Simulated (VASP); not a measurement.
A run of VASP 6.6.1:

File INCAR:

```
SYSTEM = CuPt2
ALGO = Normal
EDIFF = 1E-6
ENCUT = 600
GGA = PE
GGA_COMPAT = .FALSE.
ISIF = 2
ISMEAR = 0
LASPH = .TRUE.
LCHARG = .TRUE.
LELF = .TRUE.
LREAL = .FALSE.
LVHAR = .TRUE.
LWAVE = .FALSE.
NBANDS = 22
NELM = 120
PREC = Accurate
SIGMA = 0.1
```

The input KPOINTS:

```
k-points
0
G
  6 6 6
  0 0 0
```

The input POSCAR:

```
CuPt2
1.0
    3.5119829981      0.0000000000      0.0000000000
   -1.7559914991      3.0414664940      0.0000000000
    0.0000000000      0.0000000000      3.7920082206
Cu Pt
1 2
Direct
    0.0000000000      0.0000000000      0.0000000000
    0.3333333333      0.6666666667      0.5000000000
    0.6666666667      0.3333333333      0.5000000000
```

Potentials or basis: VASP PAW PBE potentials, release 64 (Cu, Pt).

Run with:

```bash
$ cat potpaw_PBE.64/Cu/POTCAR potpaw_PBE.64/Pt/POTCAR > POTCAR
$ mpirun -np 1 vasp_std > vasp.out
```

Hardware: 1 thread of Intel Xeon 8481C, with other jobs on the host.

How long does it take, and how much memory?

Run time: 35 s on 1 thread of Intel Xeon 8481C (shared host), peak memory 0.18 GiB. Counts: scf iterations 17, k points 28.
